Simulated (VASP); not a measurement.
# NdZrS2 (P6/mmm) in VASP: relaxation of cell and atoms with PBE

Aim: the relaxation of cell and atoms of NdZrS2 with PBE.

All numbers are computed with VASP 6.6.1; they aren't measurements. Logs are shortened: lines on timing, memory, paths and dates and some standing lists are left out, and cuts for length are marked.

## (1) The cell of the first run

The structure is hexagonal, space group P6/mmm (No. 191). The conventional cell has a = 4.716 Å, b = 4.716 Å, c = 5.838 Å, α = 90.00°, β = 90.00°, γ = 120.00°. Within 3.6 Å of Nd (site symmetry 6/mmm) lie 6 S at 2.72 Å and 2 Zr at 2.92 Å. Within 3.8 Å of Zr (site symmetry 6/mmm) lie 2 Nd at 2.92 Å. Within 3.6 Å of S (site symmetry -6m2) lie 3 S at 2.72 Å and 3 Nd at 2.72 Å.

The cell was generated, and may not be a known phase.

## (2) Relaxation of cell and atoms, PBE

INCAR reads:

```
SYSTEM = NdZrS2
ALGO = Normal
EDIFF = 1E-7
EDIFFG = -0.08
ENCUT = 500
GGA = PE
GGA_COMPAT = .FALSE.
IBRION = 2
ISIF = 3
ISMEAR = 0
LASPH = .TRUE.
LCHARG = .FALSE.
LMAXMIX = 6
LREAL = .FALSE.
LWAVE = .FALSE.
NELM = 200
NELMIN = 4
NSW = 36
PREC = Accurate
SIGMA = 0.2
```

KPOINTS reads:

```
k-points
0
G
  5 5 4
  0 0 0
```

POSCAR reads:

```
NdZrS2
1.0
    4.7161018200      0.0000000000      0.0000000000
   -2.3580509100      4.0842639800      0.0000000000
    0.0000000000      0.0000000000      5.8380508500
Nd Zr S
1 1 2
Direct
    0.0000000000      0.0000000000      0.5000000000
    0.0000000000      0.0000000000      0.0000000000
    0.3333333300      0.6666666700      0.5000000000
    0.6666666700      0.3333333300      0.5000000000
```

Potentials or basis: VASP PAW PBE potentials, release 64 (Nd_3, Zr_sv, S), 4f in core.

The run is started by

```
cat potpaw_PBE.64/Nd_3/POTCAR potpaw_PBE.64/Zr_sv/POTCAR potpaw_PBE.64/S/POTCAR > POTCAR
mpirun -np 1 vasp_std > vasp.out
```

OUTCAR:

```text
SYSTEM = NdZrS2
   EDIFF = 1E-7
   EDIFFG = -0.08
   ENCUT = 500
   GGA = PE
   IBRION = 2
   ISIF = 3
   ISMEAR = 0
   LASPH = .TRUE.
   LREAL = .FALSE.
   NELM = 200
   NELMIN = 4
   NSW = 36
   PREC = Accurate

 ion  position               nearest neighbor table
   1  0.000  0.000  0.500-   3 2.72   4 2.72   3 2.72   4 2.72   4 2.72   3 2.72   2 2.92   2 2.92

   2  0.000  0.000  0.000-   1 2.92   1 2.92
   3  0.333  0.667  0.500-   4 2.72   1 2.72   4 2.72   1 2.72   1 2.72   4 2.72
   4  0.667  0.333  0.500-   3 2.72   1 2.72   3 2.72   1 2.72   1 2.72   3 2.72

  LATTYP: Found a hexagonal cell.
 ALAT       =     4.7161018200
 C/A-ratio  =     1.2378975418

  Lattice vectors:

 A1 = (   4.7161018200,   0.0000000000,   0.0000000000)
 A2 = (  -2.3580509100,   4.0842639800,   0.0000000000)
 A3 = (   0.0000000000,   0.0000000000,   5.8380508500)

Analysis of symmetry for initial positions (statically):
=====================================================================
 Subroutine PRICEL returns:
 Original cell was already a primitive cell.

 Routine SETGRP: Setting up the symmetry group for a
 hexagonal supercell.

 Subroutine GETGRP returns: Found 24 space group operations
 (whereof 24 operations were pure point group operations)
 out of a pool of 24 trial point group operations.

The static configuration has the point symmetry D_6h.

Analysis of symmetry for dynamics (positions and initial velocities):
=====================================================================
 Subroutine PRICEL returns:
 Original cell was already a primitive cell.

 Routine SETGRP: Setting up the symmetry group for a
 hexagonal supercell.

 Subroutine GETGRP returns: Found 24 space group operations
 (whereof 24 operations were pure point group operations)
 out of a pool of 24 trial point group operations.

The dynamic configuration has the point symmetry D_6h.

 Subroutine INISYM returns: Found 24 space group operations
 (whereof 24 operations are pure point group operations),
 and found     1 'primitive' translations

----------------------------------------------------------------------------------------

                                     Primitive cell

  volume of cell :     112.4514

  direct lattice vectors                    reciprocal lattice vectors
     4.716101820  0.000000000  0.000000000     0.212039527  0.122421078  0.000000000
    -2.358050910  4.084263980  0.000000000     0.000000000  0.244842156  0.000000000
     0.000000000  0.000000000  5.838050850     0.000000000  0.000000000  0.171290046

  length of vectors
     4.716101820  4.716101817  5.838050850     0.244842156  0.244842156  0.171290046

  position of ions in fractional coordinates (direct lattice)
     0.000000000  0.000000000  0.500000000
[... 61 lines left out ...]
   NGXF,Y,Z  is equivalent  to a cutoff of  25.38, 25.38, 27.34 a.u.
 SYSTEM =  NdZrS2
   PREC   = accura    normal or accurate (medium, high low for compatibility)
   ISTART =      0    job   : 0-new  1-cont  2-samecut
   ICHARG =      2    charge: 1-file 2-atom 10-const
   ISPIN  =      1    spin polarized calculation?
   LNONCOLLINEAR =      F non collinear calculations
   LSORBIT =      F    spin-orbit coupling
   LASPH  =      T    aspherical Exc in radial PAW
   ENCUT  =  500.0 eV  36.75 Ry    6.06 a.u.   8.60  8.60 10.64*2*pi/ulx,y,z
   NELM   =    200;   NELMIN=  4; NELMDL= -5     # of ELM steps
   EDIFF  = 0.1E-06   stopping-criterion for ELM
   LREAL  =      F    real-space projection
   EDIFFG = -.8E-01   stopping-criterion for IOM
   NSW    =     36    number of steps for IOM
   IBRION =      2    ionic relax: 0-MD 1-quasi-New 2-CG
   NFREE  =      1    steps in history (QN), initial steepest desc. (CG)
   ISIF   =      3    stress and relaxation
   ISYM   =      2    0-nonsym 1-usesym 2-fastsym
   POTIM  = 0.5000    time-step for ionic-motion
   TEBEG  =    0.0;   TEEND  =   0.0 temperature during run
   PSTRESS=    0.0 pullay stress
   NELECT =      35.0000    total number of electrons
   NUPDOWN=      -1.0000    fix difference up-down
   EMIN   =  10.00;   EMAX   =-10.00  energy-range for DOS
   EFERMI =   0.00;   METHOD = LEGACY
   ISMEAR =     0;   SIGMA  =   0.20  broadening in eV -4-tet -1-fermi 0-gaus
   EFERMI_NEDOS =   21; number of points for ismear=-14 and -15
   IALGO  =     38    algorithm
   IMIX   =      4    mixing-type and parameters
     AMIX     =   0.40;   BMIX     =  1.00
     AMIX_MAG =   1.60;   BMIX_MAG =  1.00
  volume/ion in A,a.u.               =      28.11       189.71
  Fermi-wavevector in a.u.,A,eV,Ry     =   1.109454  2.096564 16.747245  1.230888
  Thomas-Fermi vector in A             =   2.245994
   LORBIT       =      0    0 simple, 1 ext, 2 COOP (PROOUT), +10 PAW based schemes
   GGA     = PE    functional components
   LHFCALC =     F    Hartree Fock is set to
   AEXX    =    0.0000 exact exchange contribution
   IVDW    =     0    specifies the selected vdW correction
   LEPSILON=     F    determine dielectric tensor
   LRPA    =     F    only Hartree local field effects (RPA)
 conjugate gradient relaxation of ions
 non-spin polarized calculation
 Gauss-broadening in eV      SIGMA  =   0.20
  energy-cutoff  :      500.00
  volume of cell :      112.45
 maximum number of plane-waves:      2867
 NGX is ok and might be reduce to    36
   NGX = 17   NGY = 17   NGZ = 21

--------------------------------------- Ionic step        1  -------------------------------------------

 number of electron      34.9999998 magnetization

 Free energy of the ion-electron system (eV)
  ---------------------------------------------------
  ext. energy  EPLUGINS =         0.00000000
  ---------------------------------------------------
  free energy    TOTEN  =       -18.77835851 eV

  energy without entropy =      -18.63606719  energy(sigma->0) =      -18.70721285

 E-fermi :   4.2196     XC(G=0):  -9.1891

 val. band max:        4.2189152933   @ k =   0.2000   0.0000   0.0000
 cond. band min:       4.2233242703   @ k =   0.2000   0.0000   0.0000
 fundamental gap:      0.0044089770
 Fermi energy:         4.2196413071

 k-point     1 :       0.0000    0.0000    0.0000
  band No.  band energies     occupation
      1     -45.9029      2.00000
      2     -32.3195      2.00000
      3     -24.0442      2.00000
      4     -24.0442      2.00000
      5     -23.7160      2.00000
      6     -13.7637      2.00000
[... 500 lines left out ...]
--------------------------------------- Ionic step        5  -------------------------------------------

 number of electron      34.9999999 magnetization

 Free energy of the ion-electron system (eV)
  ---------------------------------------------------
  ext. energy  EPLUGINS =         0.00000000
  ---------------------------------------------------
  free energy    TOTEN  =       -19.17512226 eV

  energy without entropy =      -19.03592249  energy(sigma->0) =      -19.10552237

 E-fermi :   3.1961     XC(G=0):  -8.6667

 val. band max:        3.1874706112   @ k =   0.4000   0.2000   0.0000
 cond. band min:       3.2371383820   @ k =   0.2000   0.2000   0.2500
 fundamental gap:      0.0496677708
 Fermi energy:         3.1960503497

 k-point     1 :       0.0000    0.0000    0.0000
  band No.  band energies     occupation
      1     -47.0134      2.00000
      2     -33.6001      2.00000
      3     -25.1800      2.00000
      4     -25.1800      2.00000
      5     -24.7719      2.00000
      6     -14.9931      2.00000
[... 380 lines left out ...]
  FREE ENERGIE OF THE ION-ELECTRON SYSTEM (eV)
  ---------------------------------------------------
  free  energy   TOTEN  =       -19.1751222559 eV

  energy  without entropy=      -19.0359224935  energy(sigma->0) =      -19.10552237

 reached required accuracy - stopping structural energy minimisation
```

CONTCAR:

```text
NdZrS2
   1.00000000000000
     4.9980181626895588   -0.0000000000000000   -0.0000000000000000
    -2.4990090813447794    4.3284106939815308    0.0000000000000000
     0.0000000000000000   -0.0000000000000000    5.8874327449903658
  Nd              Zr              S
     1     1     2
Direct
     1.0000000000000000    0.0000000000000000    0.5000000000000000
     0.0000000000000000    1.0000000000000000    0.0000000000000000
     0.3333333300000021    0.6666666699999979    0.5000000000000000
     0.6666666699999979    0.3333333300000021    0.5000000000000000

  0.00000000E+00  0.00000000E+00  0.00000000E+00
  0.00000000E+00  0.00000000E+00  0.00000000E+00
  0.00000000E+00  0.00000000E+00  0.00000000E+00
  0.00000000E+00  0.00000000E+00  0.00000000E+00
```

It took 2.5 min on 1 thread of AMD EPYC 9R45 (Zen 5), shared host; peak memory 0.24 GiB.

What came out:

```
Free energy                           : -19.1751 eV
Relaxed volume                        : 31.84 Å³/atom
Relaxed cell                          : a = 4.998 Å, b = 4.998 Å, c = 5.887 Å, α = 90.00°, β = 90.00°, γ = 120.00°
Space group after relaxing (to 0.1 Å) : P6/mmm (No. 191)
Energy gained by relaxing             : 99.2 meV/atom
Ionic steps                           : 5
Pressure after relaxing               : -0.2 GPa
Band gap on the k mesh                : zero (an odd number of electrons rules out a gap without spin polarisation)
```

Stress tensor (GPa, compression positive):
```
-0.09  0.00  0.00
 0.00 -0.09  0.00
 0.00  0.00 -0.35
```

Step by step:
| step | energy change (eV) | largest force (eV/Å) | pressure (GPa) | volume (Å³) |
| --- | --- | --- | --- | --- |
| 1 | 0.0000 | 0.0000 | 7.57 | 112.45 |
| 2 | -0.3211 | 0.0000 | -2.53 | 135.30 |
| 3 | -0.3951 | 0.0000 | -0.12 | 127.49 |
| 4 | -0.3950 | 0.0000 | -0.23 | 127.81 |
| 5 | -0.3968 | 0.0000 | -0.18 | 127.37 |

Final structure:
```xyz
4
Lattice="4.9980 0.0000 0.0000 -2.4990 4.3284 0.0000 0.0000 0.0000 5.8874" Properties=species:S:1:pos:R:3 pbc="T T T"
Nd    4.9980    0.0000    2.9437
Zr   -2.4990    4.3284    0.0000
S     0.0000    2.8856    2.9437
S     2.4990    1.4428    2.9437
```

Levels at points of the mesh, in eV from the Fermi level:
```csv
k point,band 16,band 17,band 18,band 19,band 20,band 21
"(0.00, 0.00, 0.00)",-0.50,-0.47,-0.47,0.10,0.10,0.35
"(0.00, 0.00, 0.50)",-0.17,0.16,0.19,0.19,0.91,0.91
```

Caveat: the highest band is partly filled, so the run has too few bands; spin-orbit coupling is left out, which moves the levels of the heavy elements; the 4f electrons are frozen in the core, so they carry no moment and show no levels; an odd number of electrons without spin polarisation forces a metal; a magnetic or distorted state may lie lower; the run has no spin polarisation.

The gap in the log of VASP goes by the Fermi energy; the results here count the filled bands.